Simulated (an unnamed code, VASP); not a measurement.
## Two plane-wave programs on BAs

```xyz
2
Lattice="0.0000 2.3660 2.3660 2.3660 0.0000 2.3660 2.3660 2.3660 0.0000" Properties=species:S:1:pos:R:3 pbc="T T T"
B     0.0000    0.0000    0.0000
As    1.1830    1.1830    1.1830
```

Alike in both runs: functional LDA; k mesh 10 × 10 × 10; occupations gaussian, width 0.02 eV; no spin polarisation.

The unnamed code relaxed the structure, and its values are those at the end. VASP's run is a single point on that final structure, the one shown.

|  | VASP | unnamed code |
| --- | --- | --- |
| version | VASP 6.6.1 | unnamed code |
| potentials or method | VASP PAW LDA potentials, release 64 (B, As), cutoff 500 eV | scalar-relativistic, plane waves, PAW |
| valence electrons in the cell | 8 | 18 |

```tsv
	VASP	unnamed code	unnamed code less VASP
gap on the k mesh at the Fermi level (eV)	1.10	1.11	+0.009
least direct gap on the mesh (eV)	3.29	3.29	+0.003
pressure (GPa)	1.0	0.0	-1.00
```

LDA's correlation is that of Perdew and Zunger in VASP and of Perdew and Wang (1992) in the unnamed code. VASP's potentials hold 8 valence electrons a cell and the unnamed code's 18, so a difference there can come from the potentials and not from the codes.

Time and hardware:

|  | unnamed code | VASP |
| --- | --- | --- |
| wall time | 3.6 s | not given |
| run on | 2 threads | 1 core |
| processor | AMD EPYC 7R13 (Zen 3) | Intel Xeon 8259CL |
| launch command | `dft run input.yaml --threads 2 --pin off --max-ram 32768MiB --backend cpu --events-out ev --progress --plain --runs-dir out` | `mpirun -np 1 vasp_std > vasp.out` |

Each time is that of a single run on a host shared with other jobs, which can slow it. The unnamed code's time covers its whole relaxation, of 5 steps. The unnamed code was a development build.
